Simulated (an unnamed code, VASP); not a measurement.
# Sb: VASP beside the unnamed code

```
CELL_PARAMETERS angstrom
2.14689 1.23950 3.65569
-2.14689 1.23950 3.65569
0.00000 -2.47901 3.65569
ATOMIC_POSITIONS crystal
Sb 0.26412 0.26412 0.26412
Sb 0.73588 0.73588 0.73588
```

Alike in both runs: functional LDA; k mesh 12 × 12 × 12; occupations gaussian, width 0.1 eV; no spin polarisation.

The unnamed code relaxed the structure, and its values are those at the end. VASP's run is a single point on that final structure, the one shown.

```csv
,VASP,unnamed code
version,VASP 6.6.1,unnamed code
potentials or method,"VASP PAW LDA potentials, release 64 (Sb_d_GW)","scalar-relativistic, plane waves, PAW"
plane-wave cutoff (eV),500,420
valence electrons in the cell,30,30
```

|  | VASP | unnamed code | unnamed code less VASP |
| --- | --- | --- | --- |
| gap on the k mesh at the Fermi level (eV) | none | none | - |
| pressure (GPa) | 0.0 | 0.0 | +0.01 |
| rms of the force components (eV/Å) | 0.008 | 0.000 | -0.0072 |

LDA's correlation is that of Perdew and Zunger in VASP and of Perdew and Wang (1992) in the unnamed code. A gap of «none» marks a metal or a gap that the smearing closes.

Spin-orbit coupling is off throughout.

How long it took:

- unnamed code: 14 s of wall time on 8 threads of an Intel Xeon Platinum 8259CL (Skylake/Cascade Lake), started by `dft run input.yaml --threads 8 --pin off --max-ram 20480MiB --backend cpu --events-out ev --progress --plain --runs-dir out`.

Each time is that of a single run on a shared host, so it is rough. The unnamed code's time covers its whole relaxation, of 7 steps. The unnamed code was a development build.
